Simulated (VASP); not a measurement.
# SiTe7 (P-62m) in VASP: single point with PBE

Aim: the single point of SiTe7 with PBE.

Program: VASP 6.6.1. These are calculated values, not measurements. Logs are shortened: lines on timing, memory, paths and dates and some standing lists are left out, and cuts for length are marked.

## Step 1: The cell of the first run

It takes space group P-62m (No. 189, hexagonal). Conventional cell: a = 5.896 Å, b = 5.896 Å, c = 8.758 Å, α = 90.00°, β = 90.00°, γ = 120.00°. Si (site symmetry -62m) has 6 Te at 2.97 Å within 3.9 Å. Within 4.4 Å of Te (site symmetry m) lie 2 Si at 2.97 to 4.22 Å and 9 Te at 3.23 to 4.40 Å. Te (site symmetry -62m) has 6 Te at 3.23 Å within 4.2 Å.

The cell was generated, and may not be a known phase.

## Step 2: Single point, PBE

INCAR reads:

```
PREC = Accurate
ENCUT = 500
EDIFF = 1E-6
ISMEAR = 0
SIGMA = 0.2
LREAL = False
LASPH = True
NELM = 120
ALGO = Normal
ISIF = 2
LWAVE = False
LCHARG = False
GGA = PE
NBANDS = 33
GGA_COMPAT = False
```

KPOINTS reads:

```
Automatic mesh
0
Gamma
  3 3 2
```

POSCAR reads:

```
SiTe7
1.0
    5.8963886812      0.0000000027      0.0000000000
   -2.9481943429      5.1064223872      0.0000000000
    0.0000000000      0.0000000000      8.7576062647
Si Te
1 7
Direct
    0.0000000000      0.0000000000      0.0000000000
    0.6285179986      0.0000000000      0.7703765503
    0.0000000000      0.6285179986      0.7703765503
    0.3714820014      0.3714820014      0.7703765503
    0.6285179986      0.0000000000      0.2296234497
    0.0000000000      0.6285179986      0.2296234497
    0.3714820014      0.3714820014      0.2296234497
    0.0000000000      0.0000000000      0.5000000000
```

Potentials or basis: VASP PAW PBE potentials, release 64 (Si, Te).

Launch:

```sh
cat potpaw_PBE.64/Si/POTCAR potpaw_PBE.64/Te/POTCAR > POTCAR
mpirun -np 1 vasp_std > vasp.out
```

OUTCAR:

```text
PREC = Accurate
   ENCUT = 500
   EDIFF = 1E-6
   ISMEAR = 0
   LREAL = False
   LASPH = True
   NELM = 120
   ISIF = 2
   GGA = PE

 ion  position               nearest neighbor table
   1  0.000  0.000  0.000-   2 2.97   5 2.97   3 2.97   6 2.97   4 2.97   7 2.97
   2  0.629  0.000  0.770-   1 2.97   8 3.23   4 3.23   3 3.23   4 3.23   3 3.23
   3  0.000  0.629  0.770-   1 2.97   8 3.23   4 3.23   4 3.23   2 3.23   2 3.23
   4  0.371  0.371  0.770-   1 2.97   8 3.23   3 3.23   2 3.23   3 3.23   2 3.23
   5  0.629  0.000  0.230-   1 2.97   8 3.23   7 3.23   6 3.23   7 3.23   6 3.23
   6  0.000  0.629  0.230-   1 2.97   8 3.23   7 3.23   7 3.23   5 3.23   5 3.23
   7  0.371  0.371  0.230-   1 2.97   8 3.23   6 3.23   5 3.23   6 3.23   5 3.23
   8  0.000  0.000  0.500-   2 3.23   5 3.23   3 3.23   6 3.23   4 3.23   7 3.23

  LATTYP: Found a hexagonal cell.
 ALAT       =     5.8963886812
 C/A-ratio  =     1.4852491479

  Lattice vectors:

 A1 = (   5.8963886812,   0.0000000027,   0.0000000000)
 A2 = (  -2.9481943429,   5.1064223872,   0.0000000000)
 A3 = (   0.0000000000,   0.0000000000,   8.7576062647)

Analysis of symmetry for initial positions (statically):
=====================================================================
 Subroutine PRICEL returns:
 Original cell was already a primitive cell.

 Routine SETGRP: Setting up the symmetry group for a
 hexagonal supercell.

 Subroutine GETGRP returns: Found 12 space group operations
 (whereof 12 operations were pure point group operations)
 out of a pool of 24 trial point group operations.

The static configuration has the point symmetry D_3h.

Analysis of symmetry for dynamics (positions and initial velocities):
=====================================================================
 Subroutine PRICEL returns:
 Original cell was already a primitive cell.

 Routine SETGRP: Setting up the symmetry group for a
 hexagonal supercell.

 Subroutine GETGRP returns: Found 12 space group operations
 (whereof 12 operations were pure point group operations)
 out of a pool of 24 trial point group operations.

The dynamic configuration has the point symmetry D_3h.

 Subroutine INISYM returns: Found 12 space group operations
 (whereof 12 operations are pure point group operations),
 and found     1 'primitive' translations

----------------------------------------------------------------------------------------

                                     Primitive cell

  volume of cell :     263.6867

  direct lattice vectors                    reciprocal lattice vectors
     5.896388681  0.000000003  0.000000000     0.169595333  0.097915911  0.000000000
    -2.948194343  5.106422387  0.000000000    -0.000000000  0.195831822  0.000000000
     0.000000000  0.000000000  8.757606265     0.000000000  0.000000000  0.114186453

  length of vectors
     5.896388681  5.896388681  8.757606265     0.195831822  0.195831822  0.114186453

  position of ions in fractional coordinates (direct lattice)
     0.000000000  0.000000000  0.000000000
     0.628517999  0.000000000  0.770376550
     0.000000000  0.628517999  0.770376550
     0.371482001  0.371482001  0.770376550
     0.628517999  0.000000000  0.229623450
     0.000000000  0.628517999  0.229623450
     0.371482001  0.371482001  0.229623450
     0.000000000  0.000000000  0.500000000

  ion indices of the primitive-cell ions
   primitive index   ion index
                 1           1
                 2           2
                 3           3
                 4           4
                 5           5
                 6           6
                 7           7
                 8           8

----------------------------------------------------------------------------------------

 KPOINTS: Automatic mesh

Automatic generation of k-mesh.
 Grid dimensions read from file:
 generate k-points for:    3    3    2

 Generating k-lattice:

  Cartesian coordinates                     Fractional coordinates (reciprocal lattice)
     0.056531778  0.032638637  0.000000000     0.333333333  0.000000000  0.000000000
    -0.000000000  0.065277274  0.000000000    -0.000000000  0.333333333  0.000000000
     0.000000000  0.000000000  0.057093227     0.000000000  0.000000000  0.500000000

  Length of vectors
     0.065277274  0.065277274  0.057093227

  Shift w.r.t. Gamma in fractional coordinates (k-lattice)
     0.000000000  0.000000000  0.000000000

 Subroutine IBZKPT returns following result:
 ===========================================

 Found      6 irreducible k-points:

 Following reciprocal coordinates:
            Coordinates               Weight
  0.000000  0.000000  0.000000      1.000000
  0.333333  0.000000  0.000000      6.000000
  0.333333  0.333333  0.000000      2.000000
  0.000000  0.000000  0.500000      1.000000
  0.333333  0.000000  0.500000      6.000000
  0.333333  0.333333  0.500000      2.000000
   k-points           NKPTS =      6   k-points in BZ     NKDIM =      6   number of bands    NBANDS=     33
   number of dos      NEDOS =    301   number of ions     NIONS =      8
   total plane-waves  NPLWV = 147456
   dimension x,y,z NGX =    48 NGY =   48 NGZ =   64
   dimension x,y,z NGXF=    96 NGYF=   96 NGZF=  128
   ions per type =               1   7
   NGX,Y,Z   is equivalent  to a cutoff of  13.53, 13.53, 12.15 a.u.
   NGXF,Y,Z  is equivalent  to a cutoff of  27.07, 27.07, 24.30 a.u.
 SYSTEM =  unknown system
   PREC   = accura    normal or accurate (medium, high low for compatibility)
   ISTART =      0    job   : 0-new  1-cont  2-samecut
   ICHARG =      2    charge: 1-file 2-atom 10-const
   ISPIN  =      1    spin polarized calculation?
   LNONCOLLINEAR =      F non collinear calculations
   LSORBIT =      F    spin-orbit coupling
   LASPH  =      T    aspherical Exc in radial PAW
   ENCUT  =  500.0 eV  36.75 Ry    6.06 a.u.  10.75 10.75 15.97*2*pi/ulx,y,z
   NELM   =    120;   NELMIN=  2; NELMDL= -5     # of ELM steps
   EDIFF  = 0.1E-05   stopping-criterion for ELM
   LREAL  =      F    real-space projection
   EDIFFG = 0.1E-04   stopping-criterion for IOM
   NSW    =      0    number of steps for IOM
   IBRION =     -1    ionic relax: 0-MD 1-quasi-New 2-CG
   NFREE  =      0    steps in history (QN), initial steepest desc. (CG)
   ISIF   =      2    stress and relaxation
   ISYM   =      2    0-nonsym 1-usesym 2-fastsym
   POTIM  = 0.5000    time-step for ionic-motion
   TEBEG  =    0.0;   TEEND  =   0.0 temperature during run
   PSTRESS=    0.0 pullay stress
   NELECT =      46.0000    total number of electrons
   NUPDOWN=      -1.0000    fix difference up-down
   EMIN   =  10.00;   EMAX   =-10.00  energy-range for DOS
   EFERMI =   0.00;   METHOD = LEGACY
   ISMEAR =     0;   SIGMA  =   0.20  broadening in eV -4-tet -1-fermi 0-gaus
   EFERMI_NEDOS =   21; number of points for ismear=-14 and -15
   IALGO  =     38    algorithm
   IMIX   =      4    mixing-type and parameters
     AMIX     =   0.40;   BMIX     =  1.00
     AMIX_MAG =   1.60;   BMIX_MAG =  1.00
  volume/ion in A,a.u.               =      32.96       222.43
  Fermi-wavevector in a.u.,A,eV,Ry     =   0.914741  1.728609 11.384683  0.836751
  Thomas-Fermi vector in A             =   2.039402
   LORBIT       =      0    0 simple, 1 ext, 2 COOP (PROOUT), +10 PAW based schemes
   GGA     = PE    functional components
   LHFCALC =     F    Hartree Fock is set to
   AEXX    =    0.0000 exact exchange contribution
   IVDW    =     0    specifies the selected vdW correction
   LEPSILON=     F    determine dielectric tensor
   LRPA    =     F    only Hartree local field effects (RPA)
 non-spin polarized calculation
 Gauss-broadening in eV      SIGMA  =   0.20
  energy-cutoff  :      500.00
  volume of cell :      263.69
 maximum number of plane-waves:      6728
 NGX is ok and might be reduce to    48

 number of electron      46.0000001 magnetization

 Free energy of the ion-electron system (eV)
  ---------------------------------------------------
  ext. energy  EPLUGINS =         0.00000000
  ---------------------------------------------------
  free energy    TOTEN  =       -24.83547969 eV

  energy without entropy =      -24.69769209  energy(sigma->0) =      -24.76658589

 E-fermi :   5.6410     XC(G=0):  -8.9873

 val. band max:        5.5808831887   @ k =   0.3333   0.0000   0.5000
 cond. band min:       5.6679921505   @ k =   0.3333   0.3333   0.5000
 fundamental gap:      0.0871089618
 Fermi energy:         5.6410223864

 k-point     1 :       0.0000    0.0000    0.0000
  band No.  band energies     occupation
      1      -7.6713      2.00000
      2      -7.0531      2.00000
      3      -5.2488      2.00000
      4      -4.4520      2.00000
      5      -4.4520      2.00000
      6      -4.1415      2.00000
[... 25 lines left out ...]
     32       9.7459      0.00000
     33       9.7720      0.00000

 k-point     2 :       0.3333    0.0000    0.0000
  band No.  band energies     occupation
      1      -7.1454      2.00000
      2      -6.5225      2.00000
      3      -5.7883      2.00000
      4      -5.0643      2.00000
      5      -5.0578      2.00000
      6      -4.5736      2.00000
[... 25 lines left out ...]
     32       9.8207      0.00000
     33      10.6114      0.00000

 k-point     3 :       0.3333    0.3333    0.0000
  band No.  band energies     occupation
      1      -6.4672      2.00000
      2      -5.9843      2.00000
      3      -5.9843      2.00000
      4      -5.6863      2.00000
      5      -5.6863      2.00000
      6      -5.1003      2.00000
[... 25 lines left out ...]
     32       8.8429      0.00000
     33      10.4887      0.00000

 k-point     4 :       0.0000    0.0000    0.5000
  band No.  band energies     occupation
      1      -7.4378      2.00000
      2      -7.3813      2.00000
      3      -5.0899      2.00000
      4      -4.3810      2.00000
      5      -4.3810      2.00000
      6      -4.2246      2.00000
[... 25 lines left out ...]
     32       8.5726      0.00000
     33      10.4817      0.00000

 k-point     5 :       0.3333    0.0000    0.5000
  band No.  band energies     occupation
      1      -6.9329      2.00000
      2      -6.8325      2.00000
      3      -5.6406      2.00000
      4      -5.3651      2.00000
      5      -4.8343      2.00000
      6      -4.7447      2.00000
[... 25 lines left out ...]
     32       8.8857      0.00000
     33      11.0662      0.00000

 k-point     6 :       0.3333    0.3333    0.5000
  band No.  band energies     occupation
      1      -6.3346      2.00000
      2      -5.9168      2.00000
      3      -5.9168      2.00000
      4      -5.7648      2.00000
      5      -5.7648      2.00000
      6      -5.6034      2.00000
[... 25 lines left out ...]
     32       8.5437      0.00000
     33      10.7472      0.00000

------------------------ aborting loop because EDIFF is reached ----------------------------------------

  FORCE on cell =-STRESS in cart. coord.  units (eV):
  Direction    XX          YY          ZZ          XY          YZ          ZX
  --------------------------------------------------------------------------------------
  -------------------------------------------------------------------------------------
  Total        0.7854434      0.7854434     -1.2650905      0.0000000     -0.0000000      0.0000000
  in kB        4.7724045      4.7724045     -7.6867707      0.0000000     -0.0000000      0.0000000
  external PRESSURE =       0.6193461 kB  Pullay stress =       0.0000000 kB

 VOLUME and BASIS-vectors are now :
 -----------------------------------------------------------------------------
  energy-cutoff  :      500.00
  volume of cell :      263.69
      direct lattice vectors                 reciprocal lattice vectors
     5.896388681  0.000000003  0.000000000     0.169595333  0.097915911  0.000000000
    -2.948194343  5.106422387  0.000000000    -0.000000000  0.195831822  0.000000000
     0.000000000  0.000000000  8.757606265     0.000000000  0.000000000  0.114186453

 POSITION                                       TOTAL-FORCE (eV/Angst)
 -----------------------------------------------------------------------------------
      0.00000      0.00000      0.00000         0.000000     -0.000000      0.000000
      3.70599      0.00000      6.74665        -0.066109     -0.000000     -0.056959
     -1.85299      3.20948      6.74665         0.033054     -0.057252     -0.056959
      1.09520      1.89694      6.74665         0.033054      0.057252     -0.056959
      3.70599      0.00000      2.01095        -0.066109     -0.000000      0.056959
     -1.85299      3.20948      2.01095         0.033054     -0.057252      0.056959
      1.09520      1.89694      2.01095         0.033054      0.057252      0.056959
      0.00000      0.00000      4.37880         0.000000     -0.000000      0.000000
 -----------------------------------------------------------------------------------
    total drift:                                0.000000      0.000000      0.000000

  FREE ENERGIE OF THE ION-ELECTRON SYSTEM (eV)
  ---------------------------------------------------
  free  energy   TOTEN  =       -24.8354796949 eV

  energy  without entropy=      -24.6976920906  energy(sigma->0) =      -24.76658589
```

Wall time 45 s (1 thread of Intel Xeon (Emerald Rapids), shared host); peak memory 0.36 GiB.

Results:

| Property | Result |
| --- | --- |
| Free energy | -24.8355 eV |
| Pressure | 0.1 GPa |
| Largest force | 0.087 eV/Å |
| Band gap on the k mesh | zero (bands 23 and 24 overlap by 1.12 eV) |

Forces in eV/Å, atoms in the order of the input:
```
Si   0.000  0.000  0.000
Te  -0.066  0.000 -0.057
Te   0.033 -0.057 -0.057
Te   0.033  0.057 -0.057
Te  -0.066  0.000  0.057
Te   0.033 -0.057  0.057
Te   0.033  0.057  0.057
Te   0.000  0.000  0.000
```

Caveat: the k points lie up to 0.41 Å⁻¹ apart, too coarse for converged energies and pressures of a metal; spin-orbit coupling is left out, which moves the levels of the heavy elements.

The gap in the log of VASP goes by the Fermi energy; the results here count the filled bands.